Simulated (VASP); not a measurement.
# Te2Mo in VASP: single point with HSE06

Aim: the single point of Te2Mo with HSE06.

All numbers are computed with VASP 6.6.1; they aren't measurements. Logs are shortened: lines on timing, memory, paths and dates and some standing lists are left out, and cuts for length are marked.

### 1 The cell of the first run

The cell holds a slab with vacuum, 3 atoms: a = 3.561 Å, b = 3.561 Å, c = 31.534 Å, α = 90.00°, β = 90.00°, γ = 120.00°.

### 2 Single point, HSE06

POSCAR reads:

```
Te2Mo
1.0
    3.5613614769      0.0000000000      0.0000000000
   -1.7806807384      3.0842295110      0.0000000000
    0.0000000000      0.0000000000     31.5341825584
Mo Te
1 2
Direct
    0.3333333333      0.6666666667      0.2854045759
    0.6666666667      0.3333333333      0.3421377290
    0.6666666667      0.3333333333      0.2286714228
```

INCAR.step1 reads:

```
PREC = Accurate ; ENCUT = 520
EDIFF = 1E-5 ; ISMEAR = 0
SIGMA = 0.01 ; LREAL = F
LASPH = T ; NELM = 100
ALGO = Normal ; ISIF = 2
LWAVE = T ; LCHARG = F
LDIPOL = T ; IDIPOL = 3
DIPOL = 0.5 0.5 0.285 ; GGA = PE
NBANDS = 20
```

INCAR.step2 reads:

```
PREC = Accurate ; ENCUT = 520
EDIFF = 1E-6 ; ISMEAR = 0
SIGMA = 0.01 ; LREAL = F
LASPH = T ; NELM = 100
ALGO = Normal ; ISIF = 2
LWAVE = F ; LCHARG = F
LDIPOL = T ; IDIPOL = 3
DIPOL = 0.5 0.5 0.285 ; GGA = PE
LHFCALC = T ; HFSCREEN = 0.2079
PRECFOCK = Normal ; ISTART = 1
NBANDS = 20
```

KPOINTS reads:

```
regular mesh
0
Gamma
  6 6 1
```

Potentials or basis: VASP PAW PBE potentials, release 64 (Mo_sv, Te).

Launch:

```console
> cat potpaw_PBE.64/Mo_sv/POTCAR potpaw_PBE.64/Te/POTCAR > POTCAR
> cp INCAR.step1 INCAR
> mpirun -np 1 vasp_std > vasp.out
> cp INCAR.step2 INCAR
> mpirun -np 1 vasp_std > vasp.out
```

OUTCAR:

```text
PREC = Accurate
   ENCUT = 520
   EDIFF = 1E-6
   ISMEAR = 0
   LREAL = F
   LASPH = T
   NELM = 100
   ISIF = 2
   GGA = PE
   LHFCALC = T
   HFSCREEN = 0.2079
   PRECFOCK = Normal
   ISTART = 1

 ion  position               nearest neighbor table
   1  0.333  0.667  0.285-   2 2.73   3 2.73   2 2.73   3 2.73   2 2.73   3 2.73
   2  0.667  0.333  0.342-   1 2.73   1 2.73   1 2.73   3 3.58
   3  0.667  0.333  0.229-   1 2.73   1 2.73   1 2.73   2 3.58

  LATTYP: Found a hexagonal cell.
 ALAT       =     3.5613614769
 C/A-ratio  =     8.8545301461

  Lattice vectors:

 A1 = (   3.5613614769,   0.0000000000,   0.0000000000)
 A2 = (  -1.7806807384,   3.0842295110,   0.0000000000)
 A3 = (   0.0000000000,   0.0000000000,  31.5341825584)

Analysis of symmetry for initial positions (statically):
=====================================================================
 Subroutine PRICEL returns:
 Original cell was already a primitive cell.

 Routine SETGRP: Setting up the symmetry group for a
 hexagonal supercell.

 Subroutine GETGRP returns: Found 12 space group operations
 (whereof  6 operations were pure point group operations)
 out of a pool of 24 trial point group operations.

The static configuration has the point symmetry C_3v.
 The point group associated with its full space group is D_3h.

Analysis of symmetry for dynamics (positions and initial velocities):
=====================================================================
 Subroutine PRICEL returns:
 Original cell was already a primitive cell.

 Routine SETGRP: Setting up the symmetry group for a
 hexagonal supercell.

 Subroutine GETGRP returns: Found 12 space group operations
 (whereof  6 operations were pure point group operations)
 out of a pool of 24 trial point group operations.

The dynamic configuration has the point symmetry C_3v.
 The point group associated with its full space group is D_3h.

 Subroutine INISYM returns: Found 12 space group operations
 (whereof  6 operations are pure point group operations),
 and found     1 'primitive' translations

----------------------------------------------------------------------------------------

                                     Primitive cell

  volume of cell :     346.3732

  direct lattice vectors                    reciprocal lattice vectors
     3.561361477  0.000000000  0.000000000     0.280791491  0.162115043  0.000000000
    -1.780680738  3.084229511  0.000000000     0.000000000  0.324230086  0.000000000
     0.000000000  0.000000000 31.534182558     0.000000000  0.000000000  0.031711620

  length of vectors
     3.561361477  3.561361477 31.534182558     0.324230086  0.324230086  0.031711620

  position of ions in fractional coordinates (direct lattice)
     0.333333333  0.666666667  0.285404576
     0.666666667  0.333333333  0.342137729
     0.666666667  0.333333333  0.228671423

  ion indices of the primitive-cell ions
   primitive index   ion index
                 1           1
                 2           2
                 3           3

----------------------------------------------------------------------------------------

 KPOINTS: regular mesh

Automatic generation of k-mesh.
 Grid dimensions read from file:
 generate k-points for:    6    6    1

 Generating k-lattice:

  Cartesian coordinates                     Fractional coordinates (reciprocal lattice)
     0.046798582  0.027019174  0.000000000     0.166666667  0.000000000  0.000000000
     0.000000000  0.054038348  0.000000000     0.000000000  0.166666667  0.000000000
     0.000000000  0.000000000  0.031711620     0.000000000  0.000000000  1.000000000

  Length of vectors
     0.054038348  0.054038348  0.031711620

  Shift w.r.t. Gamma in fractional coordinates (k-lattice)
     0.000000000  0.000000000  0.000000000

 Subroutine IBZKPT returns following result:
 ===========================================

 Found      7 irreducible k-points:

 Following reciprocal coordinates:
            Coordinates               Weight
  0.000000  0.000000  0.000000      1.000000
  0.166667  0.000000  0.000000      6.000000
  0.333333  0.000000  0.000000      6.000000
  0.500000  0.000000  0.000000      3.000000
  0.166667  0.166667  0.000000      6.000000
  0.333333  0.166667  0.000000     12.000000
  0.333333  0.333333  0.000000      2.000000
   k-points           NKPTS =      7   k-points in BZ     NKDIM =     36   number of bands    NBANDS=     20
   number of dos      NEDOS =    301   number of ions     NIONS =      3
   total plane-waves  NPLWV = 188160
   dimension x,y,z NGX =    28 NGY =   28 NGZ =  240
   dimension x,y,z NGXF=    56 NGYF=   56 NGZF=  480
   ions per type =               1   2
   NGX,Y,Z   is equivalent  to a cutoff of  13.07, 13.07, 12.65 a.u.
   NGXF,Y,Z  is equivalent  to a cutoff of  26.14, 26.14, 25.31 a.u.
 SYSTEM =  unknown system
   PREC   = accura    normal or accurate (medium, high low for compatibility)
   ISTART =      1    job   : 0-new  1-cont  2-samecut
   ICHARG =      0    charge: 1-file 2-atom 10-const
   ISPIN  =      1    spin polarized calculation?
   LNONCOLLINEAR =      F non collinear calculations
   LSORBIT =      F    spin-orbit coupling
   LASPH  =      T    aspherical Exc in radial PAW
   ENCUT  =  520.0 eV  38.22 Ry    6.18 a.u.   6.62  6.62 58.63*2*pi/ulx,y,z
   NELM   =    100;   NELMIN=  2; NELMDL=  0     # of ELM steps
   EDIFF  = 0.1E-05   stopping-criterion for ELM
   LREAL  =      F    real-space projection
   EDIFFG = 0.1E-04   stopping-criterion for IOM
   NSW    =      0    number of steps for IOM
   IBRION =     -1    ionic relax: 0-MD 1-quasi-New 2-CG
   NFREE  =      0    steps in history (QN), initial steepest desc. (CG)
   ISIF   =      2    stress and relaxation
   ISYM   =      3    0-nonsym 1-usesym 2-fastsym
   POTIM  = 0.5000    time-step for ionic-motion
   TEBEG  =    0.0;   TEEND  =   0.0 temperature during run
   PSTRESS=    0.0 pullay stress
   NELECT =      26.0000    total number of electrons
   NUPDOWN=      -1.0000    fix difference up-down
   EMIN   =  10.00;   EMAX   =-10.00  energy-range for DOS
   EFERMI =   0.00;   METHOD = LEGACY
   ISMEAR =     0;   SIGMA  =   0.01  broadening in eV -4-tet -1-fermi 0-gaus
   EFERMI_NEDOS =   21; number of points for ismear=-14 and -15
   IALGO  =     38    algorithm
   IMIX   =      1    mixing-type and parameters
     AMIX     =   0.40;   BMIX     =  1.00
     AMIX_MAG =   1.60;   BMIX_MAG =  1.00
  volume/ion in A,a.u.               =     115.46       779.15
  Fermi-wavevector in a.u.,A,eV,Ry     =   0.690586  1.305019  6.488743  0.476909
  Thomas-Fermi vector in A             =   1.771996
   LORBIT       =      0    0 simple, 1 ext, 2 COOP (PROOUT), +10 PAW based schemes
   GGA     = PE    functional components
   LHFCALC =     T    Hartree Fock is set to
   PRECFOCK=normal    Normal, Fast or Accurate (Low or Medium for compatibility)
   ENCUT4O =  -1.0   cutoff for four orbital integrals eV
   NKREDX  =     1    reduce k-point grid by
   NKREDY  =     1    reduce k-point grid by
   NKREDZ  =     1    reduce k-point grid by
   AEXX    =    0.2500 exact exchange contribution
   HFSCREEN=    0.2079 screening length (either q_TF or 0.3 A-1)
   HFSCREENC=   0.2079 screening length for correlation (either q_TF or 0.3 A-1)
   ENCUTFOCK=  -1.0 apply spherical cutoff to Coloumb kernel
   IVDW    =     0    specifies the selected vdW correction
   LEPSILON=     F    determine dielectric tensor
   LRPA    =     F    only Hartree local field effects (RPA)
 non-spin polarized calculation
 Gauss-broadening in eV      SIGMA  =   0.01
  energy-cutoff  :      520.00
  volume of cell :      346.37
 maximum number of plane-waves:      9441
 NGX is ok and might be reduce to    28
  NGX = 20; NGY = 20; NGZ =180

 number of electron      26.0000001 magnetization

 dipolmoment           0.000000      0.000000     -0.000004 electrons x Angstroem

 Free energy of the ion-electron system (eV)
  ---------------------------------------------------
  ext. energy  EPLUGINS =         0.00000000
  ---------------------------------------------------
  free energy    TOTEN  =       -21.79390245 eV

  energy without entropy =      -21.79390245  energy(sigma->0) =      -21.79390245

 E-fermi :  -2.3921     XC(G=0):  -2.2264

 val. band max:       -2.4449508857   @ k =   0.3333   0.3333   0.0000
 cond. band min:      -0.9915225212   @ k =   0.3333   0.3333   0.0000
 fundamental gap:      1.4534283645
 Fermi energy:        -2.3921135696

 k-point     1 :       0.0000    0.0000    0.0000
  band No.  band energies     occupation
      1     -67.1904      2.00000
      2     -39.9192      2.00000
      3     -39.8008      2.00000
      4     -39.8008      2.00000
      5     -16.2837      2.00000
      6     -15.1736      2.00000
[... 12 lines left out ...]
     19       2.4420      0.00000
     20       2.8893      0.00000

 k-point     2 :       0.1667    0.0000    0.0000
  band No.  band energies     occupation
      1     -67.1875      2.00000
      2     -39.9116      2.00000
      3     -39.8407      2.00000
      4     -39.8106      2.00000
      5     -15.8801      2.00000
      6     -14.9025      2.00000
[... 12 lines left out ...]
     19       2.8990      0.00000
     20       3.3342      0.00000

 k-point     3 :       0.3333    0.0000    0.0000
  band No.  band energies     occupation
      1     -67.1817      2.00000
      2     -39.9198      2.00000
      3     -39.8958      2.00000
      4     -39.8303      2.00000
      5     -14.8647      2.00000
      6     -14.2326      2.00000
[... 12 lines left out ...]
     19       4.0702      0.00000
     20       4.0838      0.00000

 k-point     4 :       0.5000    0.0000    0.0000
  band No.  band energies     occupation
      1     -67.1788      2.00000
      2     -39.9590      2.00000
      3     -39.8877      2.00000
      4     -39.8401      2.00000
      5     -14.1521      2.00000
      6     -13.7895      2.00000
[... 12 lines left out ...]
     19       4.1408      0.00000
     20       4.7875      0.00000

 k-point     5 :       0.1667    0.1667    0.0000
  band No.  band energies     occupation
      1     -67.1832      2.00000
      2     -39.8998      2.00000
      3     -39.8928      2.00000
      4     -39.8325      2.00000
      5     -15.1612      2.00000
      6     -14.4228      2.00000
[... 12 lines left out ...]
     19       3.7706      0.00000
     20       4.2038      0.00000

 k-point     6 :       0.3333    0.1667    0.0000
  band No.  band energies     occupation
      1     -67.1789      2.00000
      2     -39.9389      2.00000
      3     -39.8879      2.00000
      4     -39.8599      2.00000
      5     -14.2005      2.00000
      6     -13.8003      2.00000
[... 12 lines left out ...]
     19       4.9543      0.00000
     20       4.9623      0.00000

 k-point     7 :       0.3333    0.3333    0.0000
  band No.  band energies     occupation
      1     -67.1774      2.00000
      2     -39.9145      2.00000
      3     -39.9083      2.00000
      4     -39.8840      2.00000
      5     -13.8292      2.00000
      6     -13.5494      2.00000
[... 12 lines left out ...]
     19       3.4527      0.00000
     20       5.5758      0.00000

------------------------ aborting loop because EDIFF is reached ----------------------------------------

 vacuum level on the upper side and lower side of the slab       (xc-potential included)        -0.000        -0.000

  FORCE on cell =-STRESS in cart. coord.  units (eV):
  Direction    XX          YY          ZZ          XY          YZ          ZX
  --------------------------------------------------------------------------------------
  -------------------------------------------------------------------------------------
  Total       -1.5543023     -1.5543023     -1.0843449     -0.0000000      0.0000000     -0.0000000
  in kB       -7.1895505     -7.1895505     -5.0157248     -0.0000000      0.0000000     -0.0000000
  external PRESSURE =      -6.4649420 kB  Pullay stress =       0.0000000 kB

 VOLUME and BASIS-vectors are now :
 -----------------------------------------------------------------------------
  energy-cutoff  :      520.00
  volume of cell :      346.37
      direct lattice vectors                 reciprocal lattice vectors
     3.561361477  0.000000000  0.000000000     0.280791491  0.162115043  0.000000000
    -1.780680738  3.084229511  0.000000000     0.000000000  0.324230086  0.000000000
     0.000000000  0.000000000 31.534182558     0.000000000  0.000000000  0.031711620

 POSITION                                       TOTAL-FORCE (eV/Angst)
 -----------------------------------------------------------------------------------
     -0.00000      2.05615      9.00000        -0.000000      0.000000     -0.000000
      1.78068      1.02808     10.78903         0.000000     -0.000000     -0.304458
      1.78068      1.02808      7.21097         0.000000     -0.000000      0.304458
 -----------------------------------------------------------------------------------
    total drift:                               -0.000002      0.000005     -0.000009

  FREE ENERGIE OF THE ION-ELECTRON SYSTEM (eV)
  ---------------------------------------------------
  free  energy   TOTEN  =       -21.7939024533 eV

  energy  without entropy=      -21.7939024533  energy(sigma->0) =      -21.79390245

 vacuum level on the upper side and lower side of the slab         2.790         2.790
```

Wall time 15 min (1 thread of Intel Xeon 6975P-C (Granite Rapids), shared host); peak memory 0.64 GiB.

What came out:

* Free energy: -21.7939 eV
* Largest force: 0.304 eV/Å
* Band gap on the k mesh: 1.45 eV

Forces on the atoms (eV/Å):
```
Mo   0.000  0.000  0.000
Te   0.000  0.000 -0.304
Te   0.000  0.000  0.304
```

Levels at points of the mesh, in eV from the valence-band top:
| k point | band 9 | band 10 | band 11 | band 12 | band 13 | band 14 | band 15 | band 16 | band 17 | band 18 |
| --- | --- | --- | --- | --- | --- | --- | --- | --- | --- | --- |
| (0.00, 0.00, 0.00) | -2.04 | -1.90 | -1.07 | -1.07 | -0.46 | 3.64 | 3.64 | 3.98 | 3.98 | 4.66 |
| (0.50, 0.00, 0.00) | -3.81 | -2.67 | -1.86 | -0.86 | -0.50 | 1.85 | 2.28 | 3.94 | 4.40 | 4.62 |

Caveat: the PAW data sets were made with another functional, which shifts forces and pressure a little; spin-orbit coupling is left out, which moves the levels of the heavy elements.
